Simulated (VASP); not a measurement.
# Li2Se (Fm-3m) in VASP: notebook

The runs below take Li2Se through single point, with PBE-based screened hybrid with 20 % exact exchange, PBE-based screened hybrid with 5 % exact exchange.

Program: VASP 6.6.1. These are calculated values, not measurements. Logs are shortened: lines on timing, memory, paths and dates and some standing lists are left out, and cuts for length are marked.

## 1. The cell of the first run

It takes space group Fm-3m (No. 225, cubic). The conventional cell has a = 5.987 Å, b = 5.987 Å, c = 5.987 Å, α = 90.00°, β = 90.00°, γ = 90.00°. Within 3.4 Å of Se (site symmetry m-3m) lie 8 Li at 2.59 Å. Within 3.4 Å of Li (site symmetry -43m) lie 4 Se at 2.59 Å and 6 Li at 2.99 Å.

## 2. Single point, PBE-based screened hybrid with 20 % exact exchange

POSCAR reads:

```
Li2Se
1.0
    0.0000000000      2.9935210614      2.9935210614
    2.9935210614      0.0000000000      2.9935210614
    2.9935210614      2.9935210614      0.0000000000
Se Li
1 2
Direct
    0.0000000000      0.0000000000      0.0000000000
    0.2500000000      0.2500000000      0.2500000000
    0.7500000000      0.7500000000      0.7500000000
```

INCAR.step1 reads:

```
ALGO = Normal
EDIFF = 1E-5
ENCUT = 650
GGA = PE
GGA_COMPAT = False
ISIF = 2
ISMEAR = 0
LASPH = True
LCHARG = False
LREAL = False
LWAVE = True
NBANDS = 13
NELM = 120
PREC = Accurate
SIGMA = 0.01
```

INCAR.step2 reads:

```
AEXX = 0.2
ALGO = Normal
EDIFF = 1E-6
ENCUT = 650
GGA = PE
GGA_COMPAT = False
HFSCREEN = 0.5
ISIF = 2
ISMEAR = 0
ISTART = 1
LASPH = True
LCHARG = False
LHFCALC = True
LREAL = False
LWAVE = False
NBANDS = 13
NELM = 120
PREC = Accurate
PRECFOCK = Normal
SIGMA = 0.01
```

KPOINTS reads:

```
k-points
0
Gamma
  4 4 4
```

Potentials or basis: VASP PAW PBE potentials, release 64 (Se, Li_sv).

Command:

```sh
> cat potpaw_PBE.64/Se/POTCAR potpaw_PBE.64/Li_sv/POTCAR > POTCAR
> cp INCAR.step1 INCAR
> mpirun -np 1 vasp_std > vasp.out
> cp INCAR.step2 INCAR
> mpirun -np 1 vasp_std > vasp.out
```

OUTCAR:

```text
AEXX = 0.2
   EDIFF = 1E-6
   ENCUT = 650
   GGA = PE
   HFSCREEN = 0.5
   ISIF = 2
   ISMEAR = 0
   ISTART = 1
   LASPH = True
   LHFCALC = True
   LREAL = False
   NELM = 120
   PREC = Accurate
   PRECFOCK = Normal

 ion  position               nearest neighbor table
   1  0.000  0.000  0.000-   2 2.59   3 2.59   3 2.59   3 2.59   3 2.59   2 2.59   2 2.59   2 2.59

   2  0.250  0.250  0.250-   1 2.59   1 2.59   1 2.59   1 2.59
   3  0.750  0.750  0.750-   1 2.59   1 2.59   1 2.59   1 2.59

  LATTYP: Found a face centered cubic cell.
 ALAT       =     5.9870421228

  Lattice vectors:

 A1 = (   0.0000000000,   2.9935210614,   2.9935210614)
 A2 = (   2.9935210614,   0.0000000000,   2.9935210614)
 A3 = (   2.9935210614,   2.9935210614,   0.0000000000)

Analysis of symmetry for initial positions (statically):
=====================================================================
 Subroutine PRICEL returns:
 Original cell was already a primitive cell.

 Routine SETGRP: Setting up the symmetry group for a
 face centered cubic supercell.

 Subroutine GETGRP returns: Found 48 space group operations
 (whereof 48 operations were pure point group operations)
 out of a pool of 48 trial point group operations.

The static configuration has the point symmetry O_h .

Analysis of symmetry for dynamics (positions and initial velocities):
=====================================================================
 Subroutine PRICEL returns:
 Original cell was already a primitive cell.

 Routine SETGRP: Setting up the symmetry group for a
 face centered cubic supercell.

 Subroutine GETGRP returns: Found 48 space group operations
 (whereof 48 operations were pure point group operations)
 out of a pool of 48 trial point group operations.

The dynamic configuration has the point symmetry O_h .

 Subroutine INISYM returns: Found 48 space group operations
 (whereof 48 operations are pure point group operations),
 and found     1 'primitive' translations

----------------------------------------------------------------------------------------

                                     Primitive cell

  volume of cell :      53.6509

  direct lattice vectors                    reciprocal lattice vectors
     0.000000000  2.993521061  2.993521061    -0.167027387  0.167027387  0.167027387
     2.993521061  0.000000000  2.993521061     0.167027387 -0.167027387  0.167027387
     2.993521061  2.993521061  0.000000000     0.167027387  0.167027387 -0.167027387

  length of vectors
     4.233478084  4.233478084  4.233478084     0.289299920  0.289299920  0.289299920

  position of ions in fractional coordinates (direct lattice)
     0.000000000  0.000000000  0.000000000
     0.250000000  0.250000000  0.250000000
     0.750000000  0.750000000  0.750000000

  ion indices of the primitive-cell ions
   primitive index   ion index
                 1           1
                 2           2
                 3           3

----------------------------------------------------------------------------------------

 KPOINTS: k-points

Automatic generation of k-mesh.
 Grid dimensions read from file:
 generate k-points for:    4    4    4

 Generating k-lattice:

  Cartesian coordinates                     Fractional coordinates (reciprocal lattice)
    -0.041756847  0.041756847  0.041756847     0.250000000  0.000000000  0.000000000
     0.041756847 -0.041756847  0.041756847     0.000000000  0.250000000  0.000000000
     0.041756847  0.041756847 -0.041756847     0.000000000  0.000000000  0.250000000

  Length of vectors
     0.072324980  0.072324980  0.072324980

  Shift w.r.t. Gamma in fractional coordinates (k-lattice)
     0.000000000  0.000000000  0.000000000

 Subroutine IBZKPT returns following result:
 ===========================================

 Found      8 irreducible k-points:

 Following reciprocal coordinates:
            Coordinates               Weight
  0.000000  0.000000  0.000000      1.000000
  0.250000  0.000000  0.000000      8.000000
  0.500000  0.000000  0.000000      4.000000
  0.250000  0.250000  0.000000      6.000000
  0.500000  0.250000  0.000000     24.000000
 -0.250000  0.250000  0.000000     12.000000
  0.500000  0.500000  0.000000      3.000000
 -0.250000  0.500000  0.250000      6.000000
   k-points           NKPTS =      8   k-points in BZ     NKDIM =     64   number of bands    NBANDS=     13
   number of dos      NEDOS =    301   number of ions     NIONS =      3
   total plane-waves  NPLWV =  46656
   dimension x,y,z NGX =    36 NGY =   36 NGZ =   36
   dimension x,y,z NGXF=    72 NGYF=   72 NGZF=   72
   ions per type =               1   2
   NGX,Y,Z   is equivalent  to a cutoff of  14.14, 14.14, 14.14 a.u.
   NGXF,Y,Z  is equivalent  to a cutoff of  28.27, 28.27, 28.27 a.u.
 SYSTEM =  unknown system
   PREC   = accura    normal or accurate (medium, high low for compatibility)
   ISTART =      1    job   : 0-new  1-cont  2-samecut
   ICHARG =      0    charge: 1-file 2-atom 10-const
   ISPIN  =      1    spin polarized calculation?
   LNONCOLLINEAR =      F non collinear calculations
   LSORBIT =      F    spin-orbit coupling
   LASPH  =      T    aspherical Exc in radial PAW
   ENCUT  =  650.0 eV  47.77 Ry    6.91 a.u.   8.80  8.80  8.80*2*pi/ulx,y,z
   NELM   =    120;   NELMIN=  2; NELMDL=  0     # of ELM steps
   EDIFF  = 0.1E-05   stopping-criterion for ELM
   LREAL  =      F    real-space projection
   EDIFFG = 0.1E-04   stopping-criterion for IOM
   NSW    =      0    number of steps for IOM
   IBRION =     -1    ionic relax: 0-MD 1-quasi-New 2-CG
   NFREE  =      0    steps in history (QN), initial steepest desc. (CG)
   ISIF   =      2    stress and relaxation
   ISYM   =      3    0-nonsym 1-usesym 2-fastsym
   POTIM  = 0.5000    time-step for ionic-motion
   TEBEG  =    0.0;   TEEND  =   0.0 temperature during run
   PSTRESS=    0.0 pullay stress
   NELECT =      12.0000    total number of electrons
   NUPDOWN=      -1.0000    fix difference up-down
   EMIN   =  10.00;   EMAX   =-10.00  energy-range for DOS
   EFERMI =   0.00;   METHOD = LEGACY
   ISMEAR =     0;   SIGMA  =   0.01  broadening in eV -4-tet -1-fermi 0-gaus
   EFERMI_NEDOS =   21; number of points for ismear=-14 and -15
   IALGO  =     38    algorithm
   IMIX   =      1    mixing-type and parameters
     AMIX     =   0.40;   BMIX     =  1.00
     AMIX_MAG =   1.60;   BMIX_MAG =  1.00
  volume/ion in A,a.u.               =      17.88       120.68
  Fermi-wavevector in a.u.,A,eV,Ry     =   0.993748  1.877911 13.436230  0.987535
  Thomas-Fermi vector in A             =   2.125651
   LORBIT       =      0    0 simple, 1 ext, 2 COOP (PROOUT), +10 PAW based schemes
   GGA     = PE    functional components
   LHFCALC =     T    Hartree Fock is set to
   PRECFOCK=normal    Normal, Fast or Accurate (Low or Medium for compatibility)
   ENCUT4O =  -1.0   cutoff for four orbital integrals eV
   NKREDX  =     1    reduce k-point grid by
   NKREDY  =     1    reduce k-point grid by
   NKREDZ  =     1    reduce k-point grid by
   AEXX    =    0.2000 exact exchange contribution
   HFSCREEN=    0.5000 screening length (either q_TF or 0.3 A-1)
   HFSCREENC=   0.5000 screening length for correlation (either q_TF or 0.3 A-1)
   ENCUTFOCK=  -1.0 apply spherical cutoff to Coloumb kernel
   IVDW    =     0    specifies the selected vdW correction
   LEPSILON=     F    determine dielectric tensor
   LRPA    =     F    only Hartree local field effects (RPA)
 non-spin polarized calculation
 Gauss-broadening in eV      SIGMA  =   0.01
  energy-cutoff  :      650.00
  volume of cell :       53.65
 maximum number of plane-waves:      2044
  NGX = 28; NGY = 28; NGZ = 28

 number of electron      11.9999994 magnetization

 Free energy of the ion-electron system (eV)
  ---------------------------------------------------
  ext. energy  EPLUGINS =         0.00000000
  ---------------------------------------------------
  free energy    TOTEN  =       -11.69239274 eV

  energy without entropy =      -11.69239274  energy(sigma->0) =      -11.69239274

 E-fermi :   0.9239     XC(G=0):  -7.5146

 val. band max:        0.7785754708   @ k =   0.0000   0.0000   0.0000
 cond. band min:       4.0754723544   @ k =   0.5000   0.5000   0.0000
 fundamental gap:      3.2968968836
 Fermi energy:         0.9239292436

 k-point     1 :       0.0000    0.0000    0.0000
  band No.  band energies     occupation
      1     -46.1483      2.00000
      2     -46.1232      2.00000
      3     -11.2476      2.00000
      4       0.7786      2.00000
      5       0.7786      2.00000
      6       0.7786      2.00000
      7       4.5974      0.00000
      8       6.8027      0.00000
      9       6.8027      0.00000
     10       6.8027      0.00000
     11      11.8361      0.00000
     12      11.8361      0.00000
     13      12.2180      0.00000

 k-point     2 :       0.2500    0.0000    0.0000
  band No.  band energies     occupation
      1     -46.1443      2.00000
      2     -46.1268      2.00000
      3     -11.0587      2.00000
      4      -1.0261      2.00000
      5       0.4801      2.00000
      6       0.4801      2.00000
      7       5.7451      0.00000
      8       7.3540      0.00000
      9       7.3540      0.00000
     10       8.1135      0.00000
     11      10.2736      0.00000
     12      10.2736      0.00000
     13      12.6949      0.00000
[... 65 lines left out ...]
 k-point     7 :       0.5000    0.5000    0.0000
  band No.  band energies     occupation
      1     -46.1393      2.00000
      2     -46.1310      2.00000
      3     -10.7256      2.00000
      4      -1.5947      2.00000
      5      -0.7051      2.00000
      6      -0.7051      2.00000
      7       4.0755      0.00000
      8       7.3554      0.00000
      9      11.6849      0.00000
     10      11.6849      0.00000
     11      12.8573      0.00000
     12      13.1268      0.00000
     13      13.1268      0.00000

 k-point     8 :      -0.2500    0.5000    0.2500
  band No.  band energies     occupation
      1     -46.1350      2.00000
      2     -46.1350      2.00000
      3     -10.7181      2.00000
      4      -1.1942      2.00000
      5      -1.1942      2.00000
      6      -1.0182      2.00000
      7       6.2789      0.00000
      8       7.6351      0.00000
      9       9.2869      0.00000
     10       9.2869      0.00000
     11      12.4712      0.00000
     12      12.4712      0.00000
     13      13.3628      0.00000

------------------------ aborting loop because EDIFF is reached ----------------------------------------

  FORCE on cell =-STRESS in cart. coord.  units (eV):
  Direction    XX          YY          ZZ          XY          YZ          ZX
  --------------------------------------------------------------------------------------
  -------------------------------------------------------------------------------------
  Total       -0.0431896     -0.0431896     -0.0431896     -0.0000000      0.0000000     -0.0000000
  in kB       -1.2897707     -1.2897707     -1.2897707     -0.0000000      0.0000000     -0.0000000
  external PRESSURE =      -1.2897707 kB  Pullay stress =       0.0000000 kB

 VOLUME and BASIS-vectors are now :
 -----------------------------------------------------------------------------
  energy-cutoff  :      650.00
  volume of cell :       53.65
      direct lattice vectors                 reciprocal lattice vectors
     0.000000000  2.993521061  2.993521061    -0.167027387  0.167027387  0.167027387
     2.993521061  0.000000000  2.993521061     0.167027387 -0.167027387  0.167027387
     2.993521061  2.993521061  0.000000000     0.167027387  0.167027387 -0.167027387

 POSITION                                       TOTAL-FORCE (eV/Angst)
 -----------------------------------------------------------------------------------
      0.00000      0.00000      0.00000         0.000000     -0.000000      0.000000
      1.49676      1.49676      1.49676        -0.000000     -0.000000     -0.000000
      4.49028      4.49028      4.49028         0.000000      0.000000      0.000000
 -----------------------------------------------------------------------------------
    total drift:                                0.000000      0.000000      0.000000

  FREE ENERGIE OF THE ION-ELECTRON SYSTEM (eV)
  ---------------------------------------------------
  free  energy   TOTEN  =       -11.6923927382 eV

  energy  without entropy=      -11.6923927382  energy(sigma->0) =      -11.69239274
```

It took 11 min on 1 thread of Intel Xeon 8259CL, shared host; peak memory 0.32 GiB.

What came out:

```yaml
Free_energy: -11.6924 eV
Pressure: -0.1 GPa
Band_gap_on_the_k_mesh: 3.30 eV (least direct gap 3.82 eV)
```

Levels at points of the mesh, in eV from the valence-band top:
```csv
k point,band 2,band 3,band 4,band 5,band 6,band 7,band 8,band 9,band 10,band 11
"(0.00, 0.00, 0.00)",-46.90,-12.03,0.00,0.00,0.00,3.82,6.02,6.02,6.02,11.06
"(0.50, 0.00, 0.00)",-46.91,-11.63,-3.01,-0.54,-0.54,5.56,6.35,6.35,8.41,12.09
"(0.50, 0.50, 0.00)",-46.91,-11.50,-2.37,-1.48,-1.48,3.30,6.58,10.91,10.91,12.08
```

Caveat: the k points lie up to 0.45 Å⁻¹ apart; the structure was generated, so it needn't be the stable form of Li2Se; the PAW data sets were made with another functional, which shifts forces and pressure a little. A k mesh can miss the band edges.

[end of part 1 of 2]
